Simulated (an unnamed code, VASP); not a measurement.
# YN in VASP and in the unnamed code

```
CELL_PARAMETERS angstrom
0.00000 2.69109 2.69109
2.69109 0.00000 2.69109
2.69109 2.69109 0.00000
ATOMIC_POSITIONS crystal
Y 0.00000 0.00000 0.00000
N 0.25000 0.25000 0.25000
```

Change from the starting cell: volume scaled by 1.06.

Alike in both runs: task single point; functional PBE; k mesh 12 × 12 × 12; occupations fermi-dirac, width 0.08 eV; no spin polarisation.

```csv
,VASP,unnamed code
version,VASP 6.6.1,unnamed code
potentials or method,"VASP PAW PBE potentials, release 64 (Y_sv, N), cutoff 600 eV","all-electron LAPW, scalar-relativistic"
```

```csv
,VASP,unnamed code,unnamed code less VASP
pressure (GPa),-6.0,-5.8,+0.21
```

The unnamed code ran all-electron here, and VASP with PAW potentials.
